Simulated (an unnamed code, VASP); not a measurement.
# Two plane-wave programs on GaP

```
Ga P
1.0
     1.97557    1.14060    5.81094
    -1.97557    1.14060    5.81094
     0.00000   -2.28119    5.81094
Ga P
2 2
Direct
  0.43598 0.43598 0.43598
  0.56402 0.56402 0.56402
  0.05804 0.05804 0.05804
  0.94196 0.94196 0.94196
```

Alike in both runs: task single point; functional LDA; k mesh 9 × 9 × 9; occupations gaussian, width 0.05 eV; no spin polarisation.

|  | VASP | unnamed code |
| --- | --- | --- |
| version | VASP 6.6.1 | unnamed code |
| potentials or method | VASP PAW LDA potentials, release 64 (Ga_d, P) | scalar-relativistic, plane waves, PAW |
| plane-wave cutoff (eV) | 520 | 420 |
| valence electrons in the cell | 36 | 36 |

VASP gave:

* gap on the k mesh at the Fermi level (eV): 0.19
* least direct gap on the mesh (eV): 0.19
* pressure (GPa): 3.4
* traceless stress, the component that is largest in VASP (GPa): 20.03
* rms of the force components (eV/Å): 1.141

Task: What did the unnamed code give for the same quantities?

Result: gap on the k mesh at the Fermi level (eV): 0.18; least direct gap on the mesh (eV): 0.18; pressure (GPa): 3.3; traceless stress, the component that is largest in VASP (GPa): 20.12; rms of the force components (eV/Å): 1.165.

The unnamed code warns that its potentials were made for another functional, while VASP's fit it. LDA's correlation is that of Perdew and Zunger in VASP and of Perdew and Wang (1992) in the unnamed code. Atom by atom the forces differ by 0.034 eV/Å (rms over components).

Run times:

- unnamed code: 8.1 s of wall time on 1 thread of an Intel Xeon Platinum 8259CL (Skylake/Cascade Lake), started by `dft run input.yaml --threads 1 --pin off --max-ram 2048MiB --backend cpu --events-out ev --progress --plain --runs-dir out`.

Each time is that of a single run on a host shared with other jobs, which can slow it. A run may also have computed things that aren't shown. The unnamed code was a development build.
